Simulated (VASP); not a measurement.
# CaTiS2 in VASP: further runs

Runs on CaTiS2. Level: PBE. Tasks: single point.

All numbers are computed with VASP 6.6.1; they aren't measurements. Logs are shortened: lines on timing, memory, paths and dates and some standing lists are left out, and cuts for length are marked.

### 1 The cell of the first run

It takes space group P-3m1 (No. 164, trigonal). Conventional cell: a = 3.669 Å, b = 3.669 Å, c = 6.585 Å, α = 90.00°, β = 90.00°, γ = 120.00°. Within 3.4 Å of Ti (site symmetry -3m) lie 6 S at 2.57 Å and 2 Ca at 3.29 Å. Ca (site symmetry -3m) has 6 S at 2.81 Å and 2 Ti at 3.29 Å and 6 Ca at 3.67 Å within 3.7 Å. Within 3.4 Å of S (site symmetry 3m) lie 3 Ti at 2.57 Å and 3 Ca at 2.81 Å.

### 2 Single point, PBE

Contents of INCAR:

```
PREC = Accurate
ENCUT = 520
EDIFF = 1E-6
ISMEAR = -1
SIGMA = 0.05
LREAL = False
LASPH = True
NELM = 100
ALGO = Normal
ISIF = 2
LWAVE = False
LCHARG = False
GGA = PE
NBANDS = 25
```

Contents of KPOINTS:

```
Automatic mesh
0
Gamma
  8 8 4
```

Contents of POSCAR:

```
CaTiS2
1.0
    3.6692785959      0.0000000000      0.0000000000
   -1.8346392979      3.1776884776      0.0000000000
    0.0000000000      0.0000000000      6.5848244678
Ti Ca S
1 1 2
Direct
    0.0000000000      0.0000000000      0.0000000000
    0.0000000000      0.0000000000      0.5000000000
    0.6666666667      0.3333333333      0.2196630000
    0.3333333333      0.6666666667      0.7803370000
```

Potentials or basis: VASP PAW PBE potentials, release 64 (Ti_sv, Ca_sv, S).

Run with:

```sh
$ cat potpaw_PBE.64/Ti_sv/POTCAR potpaw_PBE.64/Ca_sv/POTCAR potpaw_PBE.64/S/POTCAR > POTCAR
$ mpirun -np 1 vasp_std > vasp.out
```

OUTCAR:

```text
PREC = Accurate
   ENCUT = 520
   EDIFF = 1E-6
   ISMEAR = -1
   LREAL = False
   LASPH = True
   NELM = 100
   ISIF = 2
   GGA = PE

 ion  position               nearest neighbor table
   1  0.000  0.000  0.000-   3 2.57   4 2.57   4 2.57   3 2.57   3 2.57   4 2.57
   2  0.000  0.000  0.500-   3 2.81   4 2.81   4 2.81   3 2.81   3 2.81   4 2.81
   3  0.667  0.333  0.220-   1 2.57   1 2.57   1 2.57   2 2.81   2 2.81   2 2.81
   4  0.333  0.667  0.780-   1 2.57   1 2.57   1 2.57   2 2.81   2 2.81   2 2.81

  LATTYP: Found a hexagonal cell.
 ALAT       =     3.6692785959
 C/A-ratio  =     1.7945828576

  Lattice vectors:

 A1 = (   3.6692785959,   0.0000000000,   0.0000000000)
 A2 = (  -1.8346392979,   3.1776884776,   0.0000000000)
 A3 = (   0.0000000000,   0.0000000000,   6.5848244678)

Analysis of symmetry for initial positions (statically):
=====================================================================
 Subroutine PRICEL returns:
 Original cell was already a primitive cell.

 Routine SETGRP: Setting up the symmetry group for a
 hexagonal supercell.

 Subroutine GETGRP returns: Found 12 space group operations
 (whereof 12 operations were pure point group operations)
 out of a pool of 24 trial point group operations.

The static configuration has the point symmetry D_3d.

Analysis of symmetry for dynamics (positions and initial velocities):
=====================================================================
 Subroutine PRICEL returns:
 Original cell was already a primitive cell.

 Routine SETGRP: Setting up the symmetry group for a
 hexagonal supercell.

 Subroutine GETGRP returns: Found 12 space group operations
 (whereof 12 operations were pure point group operations)
 out of a pool of 24 trial point group operations.

The dynamic configuration has the point symmetry D_3d.

 Subroutine INISYM returns: Found 12 space group operations
 (whereof 12 operations are pure point group operations),
 and found     1 'primitive' translations

----------------------------------------------------------------------------------------

                                     Primitive cell

  volume of cell :      76.7779

  direct lattice vectors                    reciprocal lattice vectors
     3.669278596  0.000000000  0.000000000     0.272533135  0.157347079  0.000000000
    -1.834639298  3.177688478  0.000000000     0.000000000  0.314694158  0.000000000
     0.000000000  0.000000000  6.584824468     0.000000000  0.000000000  0.151864337

  length of vectors
     3.669278596  3.669278596  6.584824468     0.314694158  0.314694158  0.151864337

  position of ions in fractional coordinates (direct lattice)
     0.000000000  0.000000000  0.000000000
     0.000000000  0.000000000  0.500000000
     0.666666667  0.333333333  0.219663000
     0.333333333  0.666666667  0.780337000

  ion indices of the primitive-cell ions
   primitive index   ion index
                 1           1
                 2           2
                 3           3
                 4           4

----------------------------------------------------------------------------------------

 KPOINTS: Automatic mesh

Automatic generation of k-mesh.
 Grid dimensions read from file:
 generate k-points for:    8    8    4

 Generating k-lattice:

  Cartesian coordinates                     Fractional coordinates (reciprocal lattice)
     0.034066642  0.019668385  0.000000000     0.125000000  0.000000000  0.000000000
     0.000000000  0.039336770  0.000000000     0.000000000  0.125000000  0.000000000
     0.000000000  0.000000000  0.037966084     0.000000000  0.000000000  0.250000000

  Length of vectors
     0.039336770  0.039336770  0.037966084

  Shift w.r.t. Gamma in fractional coordinates (k-lattice)
     0.000000000  0.000000000  0.000000000

 Subroutine IBZKPT returns following result:
 ===========================================

 Found     35 irreducible k-points:

 Following reciprocal coordinates:
            Coordinates               Weight
  0.000000  0.000000  0.000000      1.000000
  0.125000 -0.000000  0.000000      6.000000
  0.250000 -0.000000  0.000000      6.000000
  0.375000  0.000000  0.000000      6.000000
  0.500000 -0.000000  0.000000      3.000000
  0.125000  0.125000  0.000000      6.000000
[... 16 lines left out ...]
 -0.125000  0.500000  0.250000     12.000000
  0.250000  0.250000  0.250000     12.000000
 [... further k-points ...]
   k-points           NKPTS =     35   k-points in BZ     NKDIM =     35   number of bands    NBANDS=     25
   number of dos      NEDOS =    301   number of ions     NIONS =      4
   total plane-waves  NPLWV =  39200
   dimension x,y,z NGX =    28 NGY =   28 NGZ =   50
   dimension x,y,z NGXF=    56 NGYF=   56 NGZF=  100
   ions per type =               1   1   2
   NGX,Y,Z   is equivalent  to a cutoff of  12.69, 12.69, 12.62 a.u.
   NGXF,Y,Z  is equivalent  to a cutoff of  25.37, 25.37, 25.25 a.u.
 SYSTEM =  unknown system
   PREC   = accura    normal or accurate (medium, high low for compatibility)
   ISTART =      0    job   : 0-new  1-cont  2-samecut
   ICHARG =      2    charge: 1-file 2-atom 10-const
   ISPIN  =      1    spin polarized calculation?
   LNONCOLLINEAR =      F non collinear calculations
   LSORBIT =      F    spin-orbit coupling
   LASPH  =      T    aspherical Exc in radial PAW
   ENCUT  =  520.0 eV  38.22 Ry    6.18 a.u.   6.82  6.82 12.24*2*pi/ulx,y,z
   NELM   =    100;   NELMIN=  2; NELMDL= -5     # of ELM steps
   EDIFF  = 0.1E-05   stopping-criterion for ELM
   LREAL  =      F    real-space projection
   EDIFFG = 0.1E-04   stopping-criterion for IOM
   NSW    =      0    number of steps for IOM
   IBRION =     -1    ionic relax: 0-MD 1-quasi-New 2-CG
   NFREE  =      0    steps in history (QN), initial steepest desc. (CG)
   ISIF   =      2    stress and relaxation
   ISYM   =      2    0-nonsym 1-usesym 2-fastsym
   POTIM  = 0.5000    time-step for ionic-motion
   TEBEG  =    0.0;   TEEND  =   0.0 temperature during run
   PSTRESS=    0.0 pullay stress
   NELECT =      34.0000    total number of electrons
   NUPDOWN=      -1.0000    fix difference up-down
   EMIN   =  10.00;   EMAX   =-10.00  energy-range for DOS
   EFERMI =   0.00;   METHOD = LEGACY
   ISMEAR =    -1;   SIGMA  =   0.05  broadening in eV -4-tet -1-fermi 0-gaus
   EFERMI_NEDOS =   21; number of points for ismear=-14 and -15
   IALGO  =     38    algorithm
   IMIX   =      4    mixing-type and parameters
     AMIX     =   0.40;   BMIX     =  1.00
     AMIX_MAG =   1.60;   BMIX_MAG =  1.00
  volume/ion in A,a.u.               =      19.19       129.53
  Fermi-wavevector in a.u.,A,eV,Ry     =   1.247831  2.358058 21.185386  1.557082
  Thomas-Fermi vector in A             =   2.381945
   LORBIT       =      0    0 simple, 1 ext, 2 COOP (PROOUT), +10 PAW based schemes
   GGA     = PE    functional components
   LHFCALC =     F    Hartree Fock is set to
   AEXX    =    0.0000 exact exchange contribution
   IVDW    =     0    specifies the selected vdW correction
   LEPSILON=     F    determine dielectric tensor
   LRPA    =     F    only Hartree local field effects (RPA)
 non-spin polarized calculation
  energy-cutoff  :      520.00
  volume of cell :       76.78
 maximum number of plane-waves:      2080
 NGX is ok and might be reduce to    28
   NGX = 13   NGY = 13   NGZ = 25

 number of electron      34.0000001 magnetization

 Free energy of the ion-electron system (eV)
  ---------------------------------------------------
  ext. energy  EPLUGINS =         0.00000000
  ---------------------------------------------------
  free energy    TOTEN  =       -24.20560946 eV

  energy without entropy =      -24.17740727  energy(sigma->0) =      -24.19150836

 E-fermi :   7.1556     XC(G=0): -10.2621

 val. band max:        7.1313376194   @ k =   0.2500   0.2500   0.2500
 cond. band min:       7.1748790789   @ k =   0.0000   0.1250   0.2500
 fundamental gap:      0.0435414595
 Fermi energy:         7.1556067591

 k-point     1 :       0.0000    0.0000    0.0000
  band No.  band energies     occupation
      1     -50.6534      2.00000
      2     -34.2812      2.00000
      3     -26.9808      2.00000
      4     -26.9808      2.00000
      5     -26.7722      2.00000
      6     -15.3506      2.00000
[... 17 lines left out ...]
     24      10.4840      0.00000
     25      10.7240      0.00000

 k-point     2 :       0.1250   -0.0000    0.0000
  band No.  band energies     occupation
      1     -50.6528      2.00000
      2     -34.2776      2.00000
      3     -26.9896      2.00000
      4     -26.9828      2.00000
      5     -26.7705      2.00000
      6     -15.3394      2.00000
[... 17 lines left out ...]
     24      10.4879      0.00000
     25      11.0617      0.00000

 k-point     3 :       0.2500   -0.0000    0.0000
  band No.  band energies     occupation
      1     -50.6512      2.00000
      2     -34.2687      2.00000
      3     -27.0110      2.00000
      4     -26.9878      2.00000
      5     -26.7663      2.00000
      6     -15.4256      2.00000
[... 17 lines left out ...]
     24      10.6999      0.00000
     25      11.2553      0.00000

 k-point     4 :       0.3750    0.0000    0.0000
  band No.  band energies     occupation
      1     -50.6496      2.00000
      2     -34.2599      2.00000
      3     -27.0322      2.00000
      4     -26.9927      2.00000
      5     -26.7620      2.00000
      6     -15.5191      2.00000
[... 17 lines left out ...]
     24      11.3096      0.00000
     25      11.6256      0.00000

 k-point     5 :       0.5000   -0.0000    0.0000
  band No.  band energies     occupation
      1     -50.6490      2.00000
      2     -34.2562      2.00000
      3     -27.0410      2.00000
      4     -26.9948      2.00000
      5     -26.7603      2.00000
      6     -15.5571      2.00000
[... 17 lines left out ...]
     24      11.7425      0.00000
     25      11.9643      0.00000

 k-point     6 :       0.1250    0.1250    0.0000
  band No.  band energies     occupation
      1     -50.6516      2.00000
      2     -34.2713      2.00000
      3     -27.0038      2.00000
      4     -26.9873      2.00000
      5     -26.7675      2.00000
      6     -15.3929      2.00000
[... 17 lines left out ...]
     24      10.5971      0.00000
     25      11.1677      0.00000
[... 393 lines left out ...]
 k-point    21 :      -0.1250    0.3750    0.2500
  band No.  band energies     occupation
      1     -50.6501      2.00000
      2     -34.2625      2.00000
      3     -27.0228      2.00000
      4     -26.9945      2.00000
      5     -26.7630      2.00000
      6     -15.4774      2.00000
[... 17 lines left out ...]
     24      10.7874      0.00000
     25      11.4037      0.00000

 k-point    22 :       0.3750    0.1250    0.2500
  band No.  band energies     occupation
      1     -50.6490      2.00000
      2     -34.2562      2.00000
      3     -27.0361      2.00000
      4     -26.9996      2.00000
      5     -26.7600      2.00000
      6     -15.5354      2.00000
[... 17 lines left out ...]
     24      10.9911      0.00000
     25      11.8071      0.00000

 k-point    23 :      -0.1250    0.5000    0.2500
  band No.  band energies     occupation
      1     -50.6490      2.00000
      2     -34.2562      2.00000
      3     -27.0361      2.00000
      4     -26.9996      2.00000
      5     -26.7600      2.00000
      6     -15.5354      2.00000
[... 17 lines left out ...]
     24      10.7806      0.00000
     25      11.4176      0.00000

 k-point    24 :       0.2500    0.2500    0.2500
  band No.  band energies     occupation
      1     -50.6490      2.00000
      2     -34.2562      2.00000
      3     -27.0294      2.00000
      4     -27.0063      2.00000
      5     -26.7600      2.00000
      6     -15.5050      2.00000
[... 17 lines left out ...]
     24      11.1525      0.00000
     25      11.6748      0.00000

 [... further k-points ...]

------------------------ aborting loop because EDIFF is reached ----------------------------------------

  FORCE on cell =-STRESS in cart. coord.  units (eV):
  Direction    XX          YY          ZZ          XY          YZ          ZX
  --------------------------------------------------------------------------------------
  -------------------------------------------------------------------------------------
  Total       -0.5609450     -0.5609450     -0.7036561     -0.0000000      0.0000000     -0.0000000
  in kB      -11.7056261    -11.7056261    -14.6836778     -0.0000000      0.0000000     -0.0000000
  external PRESSURE =     -12.6983100 kB  Pullay stress =       0.0000000 kB

 VOLUME and BASIS-vectors are now :
 -----------------------------------------------------------------------------
  energy-cutoff  :      520.00
  volume of cell :       76.78
      direct lattice vectors                 reciprocal lattice vectors
     3.669278596  0.000000000  0.000000000     0.272533135  0.157347079  0.000000000
    -1.834639298  3.177688478  0.000000000     0.000000000  0.314694158  0.000000000
     0.000000000  0.000000000  6.584824468     0.000000000  0.000000000  0.151864337

 POSITION                                       TOTAL-FORCE (eV/Angst)
 -----------------------------------------------------------------------------------
      0.00000      0.00000      0.00000         0.000000      0.000000      0.000000
      0.00000      0.00000      3.29241         0.000000      0.000000      0.000000
      1.83464      1.05923      1.44644        -0.000000     -0.000000     -0.025849
     -0.00000      2.11846      5.13838         0.000000      0.000000      0.025849
 -----------------------------------------------------------------------------------
    total drift:                               -0.000000      0.000000      0.000000

  FREE ENERGIE OF THE ION-ELECTRON SYSTEM (eV)
  ---------------------------------------------------
  free  energy   TOTEN  =       -24.2056094565 eV

  energy  without entropy=      -24.1774072700  energy(sigma->0) =      -24.19150836
```

Wall time 45 s (1 thread of Intel Xeon Platinum 8488C (Sapphire Rapids), shared host); peak memory 0.22 GiB.

Results:

```
Free energy            : -24.2056 eV
Pressure               : -1.3 GPa
Largest force          : 0.026 eV/Å
Band gap on the k mesh : zero (band 17 reaches 7.23 eV, above the bottom of band 18 at 6.98 eV)
```

Forces on the atoms (eV/Å):
```
Ti   0.000  0.000  0.000
Ca   0.000  0.000  0.000
S    0.000  0.000 -0.026
S    0.000  0.000  0.026
```

Stress tensor (GPa, compression positive):
```
-1.17  0.00  0.00
 0.00 -1.17  0.00
 0.00  0.00 -1.47
```

Levels at points of the mesh, in eV from the Fermi level:
| k point | band 14 | band 15 | band 16 | band 17 | band 18 | band 19 | band 20 | band 21 |
| --- | --- | --- | --- | --- | --- | --- | --- | --- |
| (0.00, 0.00, 0.00) | -2.94 | -2.37 | -2.37 | -0.96 | -0.18 | -0.18 | 0.90 | 0.90 |
| (0.50, 0.00, 0.00) | -4.37 | -4.22 | -3.52 | -1.15 | 0.63 | 0.77 | 1.02 | 1.64 |
| (0.00, 0.00, 0.50) | -3.93 | -2.85 | -2.85 | -0.06 | -0.06 | 0.16 | 1.37 | 1.88 |
| (0.50, 0.00, 0.50) | -4.32 | -4.00 | -3.78 | -0.75 | 0.54 | 0.78 | 1.02 | 1.96 |

(Continued in part 2 of 2.)
